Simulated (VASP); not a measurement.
Set up this calculation in VASP 6.6.1, as the native input.

| Property | Result |
| --- | --- |
| Task | single point |
| Functional | PBE |
| Potentials or basis | VASP PAW PBE potentials, release 64 (Ca_sv, Al, O) |
| Cutoff | 600 eV |
| k mesh | 4 × 4 × 4 |
| Occupations | gaussian, width 0.2 eV |
| Spin | no spin polarisation |
| Dipole correction | no |
| Further INCAR settings | ALGO = Normal; EDIFF = 1e-06; NBANDS = 34 |

The structure of Ca2Al3O3 lies in POSCAR:

```
Ca2Al3O3
1.0
    6.8233400754     -0.0000000037      0.0000000000
   -3.4116700345      5.9091858458      0.0000000000
    0.0000000000      0.0000000000      3.1094251159
Ca Al O
2 3 3
Direct
    0.0000000000      0.0000000000      0.5000000000
    0.6666666667      0.3333333333      0.0000000000
    0.5737802280      0.7868901140      0.0000000000
    0.2131098860      0.7868901140      0.0000000000
    0.2131098860      0.4262197720      0.0000000000
    0.0077022016      0.5038511008      0.5000000000
    0.4961488992      0.5038511008      0.5000000000
    0.4961488992      0.9922977984      0.5000000000
```

The cell was generated, and may not be a known phase.

The input as run:

INCAR

```
PREC = Accurate ; ENCUT = 600
EDIFF = 1E-6 ; ISMEAR = 0
SIGMA = 0.2 ; LREAL = F
LASPH = T ; NELM = 120
ALGO = Normal ; ISIF = 2
LWAVE = F ; LCHARG = F
GGA = PE ; NBANDS = 34
GGA_COMPAT = F
```

KPOINTS

```
Automatic mesh
0
Gamma
  4 4 4
```

Potentials or basis: VASP PAW PBE potentials, release 64 (Ca_sv, Al, O).

Launch:

```bash
$ cat potpaw_PBE.64/Ca_sv/POTCAR potpaw_PBE.64/Al/POTCAR potpaw_PBE.64/O/POTCAR > POTCAR
$ mpirun -np 1 vasp_std > vasp.out
```

Results of the run:

```
Pressure               : 0.2 GPa
Largest force          : 0.074 eV/Å
Band gap on the k mesh : zero (an odd number of electrons rules out a gap without spin polarisation)
```

Caveat: the k points lie up to 0.51 Å⁻¹ apart, too coarse for converged energies and pressures of a metal.

Wall time 2.4 min on 1 thread of Intel(R) Xeon(R) Processor (Emerald Rapids) (shared host), peak memory 0.31 GiB.
